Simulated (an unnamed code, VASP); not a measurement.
# Ge7I: VASP beside the unnamed code

```
CELL_PARAMETERS angstrom
6.10034 0.00000 0.00000
0.00000 6.10034 0.00000
0.00000 0.00000 6.10034
ATOMIC_POSITIONS crystal
Ge 0.28999 0.28999 0.28999
Ge 0.00000 0.50000 0.50000
Ge 0.50000 0.50000 0.00000
Ge 0.50000 0.00000 0.50000
Ge 0.71001 0.28999 0.71001
Ge 0.71001 0.71001 0.28999
Ge 0.28999 0.71001 0.71001
I 0.00000 0.00000 0.00000
```

Change from the starting cell: species swapped into the Si7Ge type (P-43m, No. 215).

Alike in both runs: functional PBE; k mesh 6 × 6 × 6; occupations gaussian, width 0.1 eV; no spin polarisation.

The unnamed code relaxed the structure, and its values are those at the end. VASP's run is a single point on that final structure, the one shown.

|  | VASP | unnamed code |
| --- | --- | --- |
| version | VASP 6.6.1 | unnamed code |
| potentials or method | VASP PAW PBE potentials, release 64 (Ge_d, I) | scalar-relativistic, plane waves, PAW |
| plane-wave cutoff (eV) | 520 | 420 |
| valence electrons in the cell | 105 | 115 |

|  | VASP | unnamed code | unnamed code less VASP |
| --- | --- | --- | --- |
| gap on the k mesh at the Fermi level (eV) | none | none | - |
| pressure (GPa) | -0.1 | 0.0 | +0.02 |
| rms of the force components (eV/Å) | 0.005 | 0.006 | +0.0009 |

A gap of «none» marks a metal or a gap that the smearing closes. VASP's potentials hold 105 valence electrons a cell and the unnamed code's 115, so a difference there can come from the potentials and not from the codes.

Neither program's run includes spin-orbit coupling.

How long it took:

- unnamed code: 104 s of wall time on 1 thread of an Arm Neoverse V2, started by `dft run input.yaml --threads 1 --pin off --max-ram 2048MiB --backend cpu --events-out ev --progress --plain --runs-dir out`.

Each run was timed once on a shared host, so it is rough. The unnamed code's time covers its whole relaxation, of 3 steps. The unnamed code was a development build. These times show the scale of the cost.
